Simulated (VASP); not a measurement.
A run of VASP 6.6.1:

File INCAR:

```
  ALGO = Normal
  EDIFF = 1E-6
  ENCUT = 520
  ISIF = 2
  ISMEAR = -1
  LASPH = T
  LCHARG = F
  LREAL = F
  LWAVE = F
  NBANDS = 21
  NELM = 80
  PREC = Accurate
  SIGMA = 0.05
```

File KPOINTS:

```
k-points
0
Gamma
  8 8 5
```

File POSCAR:

```
TiH
1.0
    2.9474928546      0.0000000000      0.0000000000
    0.0000000000      2.9474928546      0.0000000000
    0.0000000000      0.0000000000      4.5681404800
Ti H
2 2
Direct
    0.4875000000      0.0000000000      0.4937500000
    0.0000000000      0.5000000000      0.0000000000
    0.0125000000      0.0000000000      0.2562500000
    0.0000000000      0.0000000000      0.7500000000
```

Potentials or basis: VASP PAW LDA potentials, release 64 (Ti_sv, H).

The run is started by

```bash
$ cat potpaw_LDA.64/Ti_sv/POTCAR potpaw_LDA.64/H/POTCAR > POTCAR
$ mpirun -np 1 vasp_std > vasp.out
```

Hardware: 1 thread of Intel(R) Xeon(R) 6975P-C (Granite Rapids), on a shared host.

Problem. How long does it take, and how much memory?

Solution. Wall time 26 s on 1 thread of Intel(R) Xeon(R) 6975P-C (Granite Rapids), on a shared host, peak memory 0.19 GiB. Counts: scf iterations 14, k points 105.
